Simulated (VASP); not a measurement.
# AlIn3Sb2N2 (P4/mmm) in VASP: a series of runs

The runs below take AlIn3Sb2N2 through relaxation of cell and atoms, with PBE.

Program: VASP 6.6.1. These are calculated values, not measurements. Logs are shortened: lines on timing, memory, paths and dates and some standing lists are left out, and cuts for length are marked.

### Step 1. The cell of the first run

It takes space group P4/mmm (No. 123, tetragonal). Conventional cell: a = 4.767 Å, b = 4.767 Å, c = 8.835 Å, α = 90.00°, β = 90.00°, γ = 90.00°. Al (site symmetry 4/mmm) has 6 Sb at 3.37 to 4.42 Å and 8 In at 3.91 Å within 4.5 Å. Within 2.6 Å of In (site symmetry 4mm) lie 1 Sb at 1.98 Å and 1 In at 2.43 Å. Within 3.1 Å of In (site symmetry 4/mmm) lie 4 N at 2.38 Å and 2 In at 2.43 Å. Sb (site symmetry 4/mmm) has 4 N at 2.38 Å within 3.1 Å. Sb (site symmetry 4/mmm) has 2 In at 1.98 Å within 2.6 Å. N (site symmetry mmm) has 2 In at 2.38 Å and 2 Sb at 2.38 Å within 3.1 Å.

The cell was generated, and may not be a known phase.

### Step 2. Relaxation of cell and atoms, PBE

INCAR reads:

```
SYSTEM = AlIn3Sb2N2
  PREC = Accurate
  ENCUT = 600
  EDIFF = 1E-7
  ISMEAR = 0
  SIGMA = 0.15
  LREAL = .False.
  LASPH = .True.
  NELM = 100
  ALGO = Normal
  ISIF = 3
  LWAVE = .False.
  LCHARG = .False.
  GGA = PE
  IBRION = 2
  NSW = 36
  EDIFFG = -0.08
```

KPOINTS reads:

```
Automatic mesh
0
Gamma
  3 3 2
  0 0 0
```

POSCAR reads:

```
AlIn3Sb2N2
1.0
    4.7667066200      0.0000000000      0.0000000000
    0.0000000000      4.7667066200      0.0000000000
    0.0000000000      0.0000000000      8.8352375300
Al In Sb N
1 3 2 2
Direct
    0.0000000000      0.0000000000      0.5000000000
    0.5000000000      0.5000000000      0.7246269100
    0.5000000000      0.5000000000      0.2753730900
    0.5000000000      0.5000000000      0.0000000000
    0.0000000000      0.0000000000      0.0000000000
    0.5000000000      0.5000000000      0.5000000000
    0.0000000000      0.5000000000      0.0000000000
    0.5000000000      0.0000000000      0.0000000000
```

Potentials or basis: VASP PAW PBE potentials, release 64 (Al, In_d, Sb, N).

Command:

```bash
cat potpaw_PBE.64/Al/POTCAR potpaw_PBE.64/In_d/POTCAR potpaw_PBE.64/Sb/POTCAR potpaw_PBE.64/N/POTCAR > POTCAR
mpirun -np 1 vasp_std > vasp.out
```

OUTCAR:

```text
SYSTEM = AlIn3Sb2N2
   PREC = Accurate
   ENCUT = 600
   EDIFF = 1E-7
   ISMEAR = 0
   LREAL = .False.
   LASPH = .True.
   NELM = 100
   ISIF = 3
   GGA = PE
   IBRION = 2
   NSW = 36
   EDIFFG = -0.08

 ion  position               nearest neighbor table
   1  0.000  0.000  0.500-   6 3.37   6 3.37   6 3.37   6 3.37
   2  0.500  0.500  0.725-   6 1.98   4 2.43   3 3.97
   3  0.500  0.500  0.275-   6 1.98   4 2.43   2 3.97
   4  0.500  0.500  0.000-   7 2.38   8 2.38   8 2.38   7 2.38   2 2.43   3 2.43   5 3.37   5 3.37
                             5 3.37   5 3.37
   5  0.000  0.000  0.000-   7 2.38   8 2.38   7 2.38   8 2.38   4 3.37   4 3.37   4 3.37   4 3.37

   6  0.500  0.500  0.500-   2 1.98   3 1.98   1 3.37   1 3.37   1 3.37   1 3.37
   7  0.000  0.500  0.000-   4 2.38   5 2.38   5 2.38   4 2.38
   8  0.500  0.000  0.000-   4 2.38   5 2.38   4 2.38   5 2.38

  LATTYP: Found a simple tetragonal cell.
 ALAT       =     4.7667066200
 C/A-ratio  =     1.8535307990

  Lattice vectors:

 A1 = (   4.7667066200,   0.0000000000,   0.0000000000)
 A2 = (   0.0000000000,   4.7667066200,   0.0000000000)
 A3 = (   0.0000000000,   0.0000000000,   8.8352375300)

Analysis of symmetry for initial positions (statically):
=====================================================================
 Subroutine PRICEL returns:
 Original cell was already a primitive cell.

 Routine SETGRP: Setting up the symmetry group for a
 simple tetragonal supercell.

 Subroutine GETGRP returns: Found 16 space group operations
 (whereof 16 operations were pure point group operations)
 out of a pool of 16 trial point group operations.

The static configuration has the point symmetry D_4h.

Analysis of symmetry for dynamics (positions and initial velocities):
=====================================================================
 Subroutine PRICEL returns:
 Original cell was already a primitive cell.

 Routine SETGRP: Setting up the symmetry group for a
 simple tetragonal supercell.

 Subroutine GETGRP returns: Found 16 space group operations
 (whereof 16 operations were pure point group operations)
 out of a pool of 16 trial point group operations.

The dynamic configuration has the point symmetry D_4h.

 Subroutine INISYM returns: Found 16 space group operations
 (whereof 16 operations are pure point group operations),
 and found     1 'primitive' translations

----------------------------------------------------------------------------------------

                                     Primitive cell
[... 100 lines left out ...]
   EFERMI_NEDOS =   21; number of points for ismear=-14 and -15
   IALGO  =     38    algorithm
   IMIX   =      4    mixing-type and parameters
     AMIX     =   0.40;   BMIX     =  1.00
     AMIX_MAG =   1.60;   BMIX_MAG =  1.00
  volume/ion in A,a.u.               =      25.09       169.34
  Fermi-wavevector in a.u.,A,eV,Ry     =   1.106591  2.091153 16.660920  1.224543
  Thomas-Fermi vector in A             =   2.243094
   LORBIT       =      0    0 simple, 1 ext, 2 COOP (PROOUT), +10 PAW based schemes
   GGA     = PE    functional components
   LHFCALC =     F    Hartree Fock is set to
   AEXX    =    0.0000 exact exchange contribution
   IVDW    =     0    specifies the selected vdW correction
   LEPSILON=     F    determine dielectric tensor
   LRPA    =     F    only Hartree local field effects (RPA)
 conjugate gradient relaxation of ions
 non-spin polarized calculation
 Gauss-broadening in eV      SIGMA  =   0.15
  energy-cutoff  :      600.00
  volume of cell :      200.75
 maximum number of plane-waves:      6748
 NGX is ok and might be reduce to    40

--------------------------------------- Ionic step        1  -------------------------------------------

 number of electron      62.0000007 magnetization

 Free energy of the ion-electron system (eV)
  ---------------------------------------------------
  ext. energy  EPLUGINS =         0.00000000
  ---------------------------------------------------
  free energy    TOTEN  =       -17.53106162 eV

  energy without entropy =      -17.49907556  energy(sigma->0) =      -17.51506859

------------------------ aborting loop because EDIFF is reached ----------------------------------------

  FORCE on cell =-STRESS in cart. coord.  units (eV):
  Direction    XX          YY          ZZ          XY          YZ          ZX
  --------------------------------------------------------------------------------------
  -------------------------------------------------------------------------------------
  Total       -3.3458829     -3.3458829    103.9756144      0.0000000     -0.0000000     -0.0000000
  in kB      -26.7033802    -26.7033802    829.8259314      0.0000000     -0.0000000     -0.0000000
  external PRESSURE =     258.8063903 kB  Pullay stress =       0.0000000 kB
[... 107 lines left out ...]
  FREE ENERGIE OF THE ION-ELECTRON SYSTEM (eV)
  ---------------------------------------------------
  free  energy   TOTEN  =       -26.0805929989 eV

  energy  without entropy=      -25.9761657745  energy(sigma->0) =      -26.02837939

 E-fermi :   4.7857     XC(G=0):  -8.8383

 val. band max:        4.7608765059   @ k =   0.3333   0.0000   0.0000
 cond. band min:       4.8443601774   @ k =   0.3333   0.3333   0.0000
 fundamental gap:      0.0834836715
 Fermi energy:         4.7857360381

 k-point     1 :       0.0000    0.0000    0.0000
  band No.  band energies     occupation
      1     -11.7435      2.00000
      2     -10.8665      2.00000
      3     -10.2421      2.00000
      4      -9.9985      2.00000
      5      -9.9600      2.00000
      6      -9.9600      2.00000
[... 229 lines left out ...]
     36       6.8757      0.00000
     37       7.3734      0.00000

[... ionic steps 4 to 18 ...]

--------------------------------------- Ionic step       19  -------------------------------------------

 number of electron      62.0000009 magnetization

------------------------ aborting loop because EDIFF is reached ----------------------------------------
[... 79 lines left out ...]
--------------------------------------- Ionic step       21  -------------------------------------------

 number of electron      62.0000020 magnetization

 Free energy of the ion-electron system (eV)
  ---------------------------------------------------
  ext. energy  EPLUGINS =         0.00000000
  ---------------------------------------------------
  free energy    TOTEN  =       -30.14770735 eV

  energy without entropy =      -30.07167053  energy(sigma->0) =      -30.10968894

 E-fermi :   4.0438     XC(G=0):  -8.4593

 val. band max:        4.0330035450   @ k =   0.3333   0.3333   0.5000
 cond. band min:       4.0728780592   @ k =   0.3333   0.3333   0.0000
 fundamental gap:      0.0398745142
 Fermi energy:         4.0437926694

 k-point     1 :       0.0000    0.0000    0.0000
  band No.  band energies     occupation
      1     -12.1822      2.00000
      2     -11.4334      2.00000
      3     -10.6885      2.00000
      4     -10.6415      2.00000
      5     -10.6408      2.00000
      6     -10.6195      2.00000
[... 264 lines left out ...]
  FREE ENERGIE OF THE ION-ELECTRON SYSTEM (eV)
  ---------------------------------------------------
  free  energy   TOTEN  =       -30.1477073542 eV

  energy  without entropy=      -30.0716705348  energy(sigma->0) =      -30.10968894

 reached required accuracy - stopping structural energy minimisation
```

It took 29 min on 1 thread of Intel Xeon 8259CL, shared host; peak memory 0.39 GiB.

Results:

```yaml
Free_energy: -30.1477 eV
Relaxed_volume: 29.34 Å³/atom
Relaxed_cell: a = 4.454 Å, b = 4.454 Å, c = 11.833 Å, α = 90.00°, β = 90.00°, γ = 90.00°
Space_group_after_relaxing_to_0.1_Å: P4/mmm (No. 123)
Energy_gained_by_relaxing: 1577.1 meV/atom
Ionic_steps: 21
Pressure_after_relaxing: 0.1 GPa
Largest_force_after_relaxing: 0.008 eV/Å
Band_gap_on_the_k_mesh: zero (bands 31 and 32 overlap by 0.85 eV)
```

Forces on the atoms (eV/Å):
```
Al   0.000  0.000  0.000
In   0.000  0.000  0.008
In   0.000  0.000 -0.008
In   0.000  0.000  0.000
Sb   0.000  0.000  0.000
Sb   0.000  0.000  0.000
N    0.000  0.000  0.000
N    0.000  0.000  0.000
```

Stress tensor (GPa, compression positive):
```
0.01 0.00 0.00
0.00 0.01 0.00
0.00 0.00 0.22
```

The path:
```csv
step,energy change (eV),largest force (eV/Å),pressure (GPa),volume (Å³)
1,0.0000,18.9659,25.88,200.75
2,-8.4708,3.7398,-1.25,313.57
3,-8.5495,3.7656,-1.21,311.31
4,-8.6213,3.7928,-1.18,309.19
5,-9.3252,4.5069,-0.35,280.57
6,-10.7593,1.0324,-1.72,281.71
7,-10.7588,1.0586,-1.72,281.72
8,-11.0272,1.2515,-0.44,267.58
9,-11.2942,1.8225,3.22,237.18
10,-11.4249,1.8343,3.11,235.32
11,-11.8003,1.7903,2.97,229.69
12,-12.2670,1.1776,3.49,218.13
13,-12.2469,0.7175,3.94,214.92
14,-12.2702,1.0063,3.65,216.75
15,-12.4439,0.7128,1.94,223.91
16,-12.5546,0.2905,-0.91,239.90
17,-12.5581,0.3343,-0.56,237.61
18,-12.5820,0.3035,-0.41,236.92
19,-12.6049,0.2539,0.01,235.29
20,-12.6112,0.1802,0.02,235.13
21,-12.6166,0.0076,0.08,234.75
```

Final structure:
```yaml
crystal:
  lattice:
    - [4.45406, 0.00000, 0.00000]
    - [0.00000, 4.45406, 0.00000]
    - [0.00000, 0.00000, 11.83278]
  atoms:
    - { symbol: Al, position: [0.00000, 0.00000, 0.50000] }
    - { symbol: In, position: [0.50000, 0.50000, 0.74143] }
    - { symbol: In, position: [0.50000, 0.50000, 0.25857] }
    - { symbol: In, position: [0.50000, 0.50000, 0.00000] }
    - { symbol: Sb, position: [0.00000, 0.00000, 0.00000] }
    - { symbol: Sb, position: [0.50000, 0.50000, 0.50000] }
    - { symbol: N, position: [0.00000, 0.50000, 0.00000] }
    - { symbol: N, position: [0.50000, 0.00000, 0.00000] }
```

Caveat: the k points lie up to 0.47 Å⁻¹ apart in the final cell, too coarse for converged energies and pressures of a metal; the volume moved by over 15 % at a fixed basis, so the end points are rough; spin-orbit coupling is left out, which moves the levels of the heavy elements.

### Step 3. Relaxation of cell and atoms, PBE

This run uses another cell than the first one, of 25.66 Å³/atom.

INCAR reads:

```
SYSTEM = AlIn3Sb2N2
ALGO = Normal ; EDIFF = 1E-6
EDIFFG = -0.08 ; ENCUT = 600
GGA = PE ; IBRION = 2
ISIF = 3 ; ISMEAR = 0
LASPH = .True. ; LCHARG = .False.
LREAL = .False. ; LWAVE = .False.
NELM = 60 ; NSW = 36
PREC = Accurate ; SIGMA = 0.15
```

KPOINTS reads:

```
k-points
0
Gamma
  2 2 2
  0 0 0
```

POSCAR reads:

```
AlIn3Sb2N2
1.0
    5.6146219300      0.0000000000      0.0000000000
    0.0000000000      5.6146219300      0.0000000000
    0.0000000000      0.0000000000      6.5108435700
Al In Sb N
1 3 2 2
Direct
    0.0000000000      0.0000000000      0.5000000000
    0.0000000000      0.0000000000      0.1743037200
    0.0000000000      0.0000000000      0.8256962800
    0.5000000000      0.5000000000      0.5000000000
    0.0000000000      0.5000000000      0.5000000000
    0.5000000000      0.0000000000      0.5000000000
    0.0000000000      0.5000000000      0.0000000000
    0.5000000000      0.0000000000      0.0000000000
```

Potentials or basis: VASP PAW PBE potentials, release 64 (Al, In_d, Sb, N).

Command:

```bash
cat potpaw_PBE.64/Al/POTCAR potpaw_PBE.64/In_d/POTCAR potpaw_PBE.64/Sb/POTCAR potpaw_PBE.64/N/POTCAR > POTCAR
mpirun -np 1 vasp_std > vasp.out
```

Run time: 9.8 min. Hardware: 1 thread of Intel Xeon 8259CL, shared host; peak memory 0.41 GiB.

It converged, with:

* Free energy: -24.0232 eV
* Relaxed volume: 30.58 Å³/atom
* Relaxed cell: a = 5.480 Å, b = 5.480 Å, c = 8.147 Å, α = 90.00°, β = 90.00°, γ = 90.00°
* Space group after relaxing (to 0.1 Å): P4/mmm (No. 123)
* Energy gained by relaxing: 438.2 meV/atom
* Ionic steps: 7
* Pressure after relaxing: 0.1 GPa
* Largest force after relaxing: 0.032 eV/Å
* Band gap on the k mesh: zero (bands 31 and 32 overlap by 0.47 eV)

Forces in eV/Å, atoms in the order of the input:
```
Al   0.000  0.000  0.000
In   0.000  0.000 -0.032
In   0.000  0.000  0.032
In   0.000  0.000  0.000
Sb   0.000  0.000  0.000
Sb   0.000  0.000  0.000
N    0.000  0.000  0.000
N    0.000  0.000  0.000
```

Stress tensor (GPa, compression positive):
```
0.00 0.00 0.00
0.00 0.00 0.00
0.00 0.00 0.25
```

Step by step:
```tsv
step	energy change (eV)	largest force (eV/Å)	pressure (GPa)	volume (Å³)
1	0.0000	1.6817	10.45	205.25
2	-3.4403	0.2448	-1.37	254.52
3	-3.4339	0.2894	-0.96	249.31
4	-3.4412	0.2589	-1.29	253.35
5	-3.5039	0.1216	0.00	244.89
6	-3.5039	0.1327	0.03	244.64
7	-3.5057	0.0325	0.08	244.68
```

Final structure:
```
Al In Sb N
1.0
     5.48010    0.00000    0.00000
     0.00000    5.48010    0.00000
     0.00000    0.00000    8.14732
Al In Sb N
1 3 2 2
Cartesian
  0.0000 0.0000 4.0737
  0.0000 0.0000 1.3261
  0.0000 0.0000 6.8213
  2.7400 2.7400 4.0737
  0.0000 2.7400 4.0737
  2.7400 0.0000 4.0737
  0.0000 2.7400 0.0000
  2.7400 0.0000 0.0000
```

Levels at points of the mesh, in eV from the Fermi level:
| k point | band 28 | band 29 | band 30 | band 31 | band 32 | band 33 | band 34 | band 35 |
| --- | --- | --- | --- | --- | --- | --- | --- | --- |
| (0.00, 0.00, 0.00) | -1.37 | -0.94 | -0.91 | -0.76 | -0.17 | 0.11 | 0.11 | 0.51 |
| (0.50, 0.00, 0.00) | -0.31 | -0.24 | -0.10 | -0.07 | -0.05 | 0.01 | 0.96 | 1.26 |
| (0.50, 0.50, 0.00) | -0.02 | 0.10 | 0.10 | 0.30 | 0.37 | 0.62 | 0.93 | 1.76 |
| (0.00, 0.00, 0.50) | -1.57 | -1.57 | -0.66 | -0.23 | -0.16 | 0.10 | 0.10 | 0.32 |
| (0.50, 0.00, 0.50) | -1.42 | -0.68 | -0.19 | -0.08 | 0.16 | 0.32 | 1.03 | 1.35 |
| (0.50, 0.50, 0.50) | -0.65 | -0.65 | -0.19 | -0.05 | 0.37 | 0.81 | 0.92 | 1.45 |

Caveat: the k points lie up to 0.57 Å⁻¹ apart in the final cell; the volume moved by over 15 % at a fixed basis, so the end points are rough; semilocal functionals underestimate gaps, and a narrow one can read as zero; spin-orbit coupling is left out, which moves the levels of the heavy elements; the relaxation stopped at a loose force limit of 0.08 eV/Å, so its end isn't a converged minimum.

The gap in the log of VASP goes by the Fermi energy; the results here count the filled bands.